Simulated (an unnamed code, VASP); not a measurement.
**Two plane-wave programs on SrMg2O3**

The input POSCAR:

```
SrMg2O3
1.0
   -1.6490357494      1.6490357494      6.7106001939
    1.6490357494     -1.6490357494      6.7106001939
    1.6490357494      1.6490357494     -6.7106001939
Mg O Sr
2 3 1
Direct
    0.8252827387      0.8252827387      0.0000000000
    0.1747172613      0.1747172613      0.0000000000
    0.6787207081      0.6787207081      0.0000000000
    0.0000000000      0.0000000000      0.0000000000
    0.3212792919      0.3212792919      0.0000000000
    0.5000000000      0.5000000000      0.0000000000
```

File INCAR.step1:

```
ALGO     = Normal         # electronic algorithm
EDIFF    = 1E-4           # SCF threshold, eV
ENCUT    = 520            # plane-wave cutoff, eV
GGA      = PE             # functional
ISMEAR   = 0              # smearing method
LASPH    = T              # aspherical terms in the spheres
LCHARG   = F              # write CHGCAR
LREAL    = F              # projectors in reciprocal space
LWAVE    = T              # write WAVECAR
NBANDS   = 25             # bands
NELM     = 80             # most SCF steps
PREC     = Accurate       # precision mode
SIGMA    = 0.01           # smearing width, eV
```

File INCAR.step2:

```
ALGO     = Normal         # electronic algorithm
EDIFF    = 1E-6           # SCF threshold, eV
ENCUT    = 520            # plane-wave cutoff, eV
ISIF     = 2              # what is computed and relaxed
ISMEAR   = 0              # smearing method
ISTART   = 1            
LASPH    = T              # aspherical terms in the spheres
LCHARG   = T              # write CHGCAR
LELF     = T              # ELF
LMIXTAU  = T            
LREAL    = F              # projectors in reciprocal space
LVHAR    = T            
LWAVE    = F              # write WAVECAR
METAGGA  = R2SCAN         # meta-GGA
NBANDS   = 25             # bands
NELM     = 80             # most SCF steps
PREC     = Accurate       # precision mode
SIGMA    = 0.01           # smearing width, eV
```

Contents of KPOINTS:

```
k-points
0
Gamma
  8 8 8
```

Input for the unnamed code:

```yaml
crystal:
  lattice:
    - [-1.6490357494, 1.6490357494, 6.7106001939]
    - [1.6490357494, -1.6490357494, 6.7106001939]
    - [1.6490357494, 1.6490357494, -6.7106001939]
  atoms:
    - { symbol: Mg, position: [0.8252827387, 0.8252827387, 0.0] }
    - { symbol: O, position: [0.6787207081, 0.6787207081, 0.0] }
    - { symbol: Mg, position: [0.1747172613, 0.1747172613, 0.0] }
    - { symbol: O, position: [0.0, 0.0, 0.0] }
    - { symbol: Sr, position: [0.5, 0.5, 0.0] }
    - { symbol: O, position: [0.3212792919, 0.3212792919, 0.0] }
kpoints:
  mp_grid: { grid: [8, 8, 8] }
hamiltonian:
  xc: r2scan
scf:
  occupations: { method: fixed }
  n_extra_bands: 5
output:
  forces: true
  stress: true
  eigenvalues: true
```

Alike in both runs: task single point; functional r2SCAN; k mesh 8 × 8 × 8; no spin polarisation.

|  | VASP | unnamed code |
| --- | --- | --- |
| version | VASP 6.6.1 | unnamed code |
| potentials or method | VASP PAW PBE potentials, release 64 (Mg, O, Sr_sv) | plane waves, PAW |
| plane-wave cutoff (eV) | 520 | 500 |
| occupations | gaussian, width 0.01 eV | fixed |
| valence electrons in the cell | 32 | 48 |

|  | VASP | unnamed code | unnamed code less VASP |
| --- | --- | --- | --- |
| gap on the k mesh at the Fermi level (eV) | 3.26 | 3.29 | +0.022 |
| pressure (GPa) | 4.3 | 4.1 | -0.20 |
| rms of the force components (eV/Å) | 0.041 | 0.051 | +0.0095 |

VASP's potentials were made for PBE, not for r2SCAN. VASP's potentials hold 32 valence electrons a cell and the unnamed code's 48, so a difference there can come from the potentials and not from the codes.

Time and hardware:

|  | unnamed code | VASP |
| --- | --- | --- |
| wall time | 8.7 s | not given |
| run on | 2 threads | 1 core |
| processor | Arm Neoverse V1 | Intel Xeon Platinum 8488C (Sapphire Rapids) |
| launch command | `dft run input.yaml --threads 2 --pin off --max-ram 3686MiB --backend cpu --events-out ev --progress --plain --runs-dir out` | `mpirun -np 1 vasp_std > vasp.out` |

Each run was timed once on a host shared with other jobs, which can slow it. A run may also have computed things that aren't shown. The unnamed code was a development build.
